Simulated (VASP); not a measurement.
Wanted: the native input for a VASP 6.6.1 run.

```
Task                   : single point
Functional             : LDA
Potentials or basis    : VASP PAW LDA potentials, release 64 (As)
Cutoff                 : 400 eV
k mesh                 : 12 × 12 × 1
Occupations            : gaussian, width 0.03 eV
Spin                   : no spin polarisation
Dipole correction      : yes
Further INCAR settings : ALGO = Normal; EDIFF = 1e-06; NBANDS = 12; NELMDL = -8
```

The structure of As lies in POSCAR:

```
As
1.0
    3.5128968833      0.0000000000      0.0000000000
   -1.7564484417      3.0422579418      0.0000000000
    0.0000000000      0.0000000000     26.6000000028
As
2
Direct
    0.3333333333      0.6666666667      0.2634995704
    0.6666666667      0.3333333333      0.3154477980
```

These files were run (other wordings do the same):

INCAR

```
PREC     = Accurate       # precision mode
ENCUT    = 400            # plane-wave cutoff, eV
EDIFF    = 1E-6           # SCF threshold, eV
ISMEAR   = 0              # smearing method
SIGMA    = 0.03           # smearing width, eV
LREAL    = False          # projectors in reciprocal space
LASPH    = True           # aspherical terms in the spheres
NELM     = 120            # most SCF steps
ALGO     = Normal         # electronic algorithm
ISIF     = 2              # what is computed and relaxed
LWAVE    = False          # write WAVECAR
LCHARG   = False          # write CHGCAR
LDIPOL   = True         
IDIPOL   = 3            
DIPOL    = 0.5 0.5 0.289
NBANDS   = 12             # bands
GGA_COMPAT= False        
NELMDL   = -8
```

KPOINTS

```
Automatic mesh
0
Gamma
  12 12 1
```

Potentials or basis: VASP PAW LDA potentials, release 64 (As).

Command:

```console
$ cat potpaw_LDA.64/As/POTCAR > POTCAR
$ mpirun -np 1 vasp_std > vasp.out
```

Results of the run:

```json
{
 "Largest force": "0.131 eV/Å",
 "Band gap on the k mesh": "1.43 eV (least direct gap 2.11 eV)"
}
```

Run time: 83 s on 1 thread of AMD EPYC (Zen 3), on a shared host, peak memory 0.21 GiB.
